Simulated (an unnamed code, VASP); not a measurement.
**HfO2: VASP beside the unnamed code**

```
CELL_PARAMETERS angstrom
5.40390 0.00000 0.00000
0.00000 5.18128 0.00000
0.00000 0.00000 4.98710
ATOMIC_POSITIONS crystal
Hf 0.03239 0.26280 0.23492
Hf 0.46761 0.26280 0.73492
Hf 0.53239 0.73720 0.23492
Hf 0.96761 0.73720 0.73492
O 0.36239 0.06024 0.38673
O 0.13761 0.06024 0.88673
O 0.71281 0.47394 0.49136
O 0.78719 0.47394 0.99136
O 0.28719 0.52606 0.99136
O 0.21281 0.52606 0.49136
O 0.86239 0.93976 0.38673
O 0.63761 0.93976 0.88673
```

Change from the starting cell: epitaxial_xy strain +3.0%.

Alike in both runs: task single point; functional r2SCAN; k mesh 6 × 6 × 6; no spin polarisation.

```csv
,VASP,unnamed code
version,VASP 6.6.1,unnamed code
potentials or method,"VASP PAW PBE potentials, release 64 (Hf_pv, O)","plane waves, PAW"
plane-wave cutoff (eV),520,500
occupations,"gaussian, width 0.01 eV",fixed
valence electrons in the cell,88,152
```

|  | VASP | unnamed code | unnamed code less VASP |
| --- | --- | --- | --- |
| gap on the k mesh at the Fermi level (eV) | 4.99 | 5.03 | +0.048 |
| pressure (GPa) | -10.6 | -7.4 | +3.22 |
| traceless stress, the component that is largest in VASP (GPa) | 7.52 | 7.38 | -0.140 |
| rms of the force components (eV/Å) | 0.039 | 0.002 | -0.0373 |

VASP's potentials were made for PBE, not for r2SCAN. Atom by atom the forces differ by 0.039 eV/Å (rms over components). VASP's potentials hold 88 valence electrons a cell and the unnamed code's 152, so a difference there can come from the potentials and not from the codes.

Neither program's run includes spin-orbit coupling.

Cost of the runs:

- unnamed code: 5.4 s of wall time on 1 NVIDIA H100 GPU, with 2 threads of an AMD EPYC 7R13 (Zen 3).

Each time is that of a single run on a shared host, so it is rough. A run may also have computed things that aren't shown. The unnamed code was a development build. These times show the scale of the cost.
